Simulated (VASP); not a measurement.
A run of VASP 6.6.1:

File POSCAR:

```
BN
1.0
    0.0000000000      1.8048254535      1.8048254535
    1.8048254535      0.0000000000      1.8048254535
    1.8048254535      1.8048254535      0.0000000000
B N
1 1
Direct
    0.0000000000      0.0000000000      0.0000000000
    0.2500000000      0.2500000000      0.2500000000
```

Contents of INCAR.step1:

```
PREC     = Accurate       # precision mode
ENCUT    = 660            # plane-wave cutoff, eV
ISMEAR   = 0              # smearing method
SIGMA    = 0.01           # smearing width, eV
LREAL    = False          # projectors in reciprocal space
LASPH    = True           # aspherical terms in the spheres
NELM     = 120            # most SCF steps
NBANDS   = 11             # bands
GGA      = PE             # functional
ALGO     = Normal         # electronic algorithm
EDIFF    = 1E-5           # SCF threshold, eV
LWAVE    = True           # write WAVECAR
LCHARG   = False          # write CHGCAR
GGA_COMPAT= False
```

File INCAR.step2:

```
PREC     = Accurate       # precision mode
ENCUT    = 660            # plane-wave cutoff, eV
EDIFF    = 1E-6           # SCF threshold, eV
ISMEAR   = 0              # smearing method
SIGMA    = 0.01           # smearing width, eV
LREAL    = False          # projectors in reciprocal space
LASPH    = True           # aspherical terms in the spheres
NELM     = 120            # most SCF steps
ALGO     = Normal         # electronic algorithm
ISIF     = 2              # what is computed and relaxed
LWAVE    = False          # write WAVECAR
LCHARG   = False          # write CHGCAR
METAGGA  = R2SCAN         # meta-GGA
LMIXTAU  = True         
NBANDS   = 11             # bands
ISTART   = 1            
GGA_COMPAT= False
```

KPOINTS

```
Automatic mesh
0
Gamma
  10 10 10
```

Potentials or basis: VASP PAW PBE potentials, release 64 (B, N).

Command:

```bash
$ cat potpaw_PBE.64/B/POTCAR potpaw_PBE.64/N/POTCAR > POTCAR
$ cp INCAR.step1 INCAR
$ mpirun -np 1 vasp_std > vasp.out
$ cp INCAR.step2 INCAR
$ mpirun -np 1 vasp_std > vasp.out
```

Hardware: 1 thread of Intel Xeon 8481C (shared host).

Question: Estimate the wall time of this run.

Answer: Wall time 23 s on 1 thread of Intel Xeon 8481C, on a shared host, peak memory 0.14 GiB. Counts: k points 47.
